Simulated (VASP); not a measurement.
# Ru2Pt: relaxation of cell and atoms with PBE

The system is Ru2Pt.

```
Ru Pt
1.0
    -1.36116    1.36116    5.83013
     1.36116   -1.36116    5.83013
     1.36116    1.36116   -5.83013
Ru Pt
2 1
Direct
  0.32504 0.32504 0.00000
  0.67496 0.67496 0.00000
  0.00000 0.00000 0.00000
```

- Program: VASP 6.6.1
- Task: relaxation of cell and atoms
- Functional: PBE
- Potentials or basis: VASP PAW PBE potentials, release 64 (Ru_pv, Pt)
- Cutoff: 500 eV
- k mesh: 20 × 20 × 20
- Occupations: gaussian, width 0.1 eV
- Spin: no spin polarisation
- Dipole correction: no
- Second try: timeout
- Further INCAR settings: ALGO = Normal; EDIFF = 1e-07; IBRION = 2; EDIFFG = -0.001; NSW = 80; ISIF = 3

| Property | Result |
| --- | --- |
| Relaxed volume | 14.39 Å³/atom |
| Relaxed cell | a = 6.140 Å, b = 6.140 Å, c = 6.140 Å, α = 154.40°, β = 154.40°, γ = 36.52° |
| Space group after relaxing (to 0.1 Å) | I4/mmm (No. 139) |
| Energy gained by relaxing | 0.0 meV/atom |
| Ionic steps | 7 |
| Pressure after relaxing | 0.0 GPa |
| Band gap on the k mesh | zero (bands 19 and 20 overlap by 2.37 eV) |

Final structure:
```
Ru Pt
1.0
    -1.36035    1.36035    5.83057
     1.36035   -1.36035    5.83057
     1.36035    1.36035   -5.83057
Ru Pt
2 1
Direct
  0.32511 0.32511 0.00000
  0.67489 0.67489 0.00000
  0.00000 0.00000 0.00000
```

Levels at points of the mesh, in eV from the Fermi level:
| k point | band 17 | band 18 | band 19 | band 20 | band 21 | band 22 |
| --- | --- | --- | --- | --- | --- | --- |
| (0.00, 0.00, 0.00) | -1.05 | -0.79 | -0.79 | 0.01 | 0.27 | 0.53 |
| (0.50, 0.00, 0.00) | -2.30 | -1.02 | 0.33 | 0.62 | 0.80 | 1.19 |
| (0.50, 0.50, 0.00) | 0.57 | 1.06 | 1.37 | 1.89 | 1.89 | 2.82 |
| (0.50, 0.50, 0.50) | -2.04 | -0.99 | -0.94 | -0.21 | 1.27 | 1.53 |

Run time: 13 min on 8 MPI ranks on Intel(R) Xeon(R) Platinum 8488C (Sapphire Rapids), with other jobs on the host, peak memory 0.81 GiB a rank.

Caveat: spin-orbit coupling is left out, which moves the levels of the heavy elements.
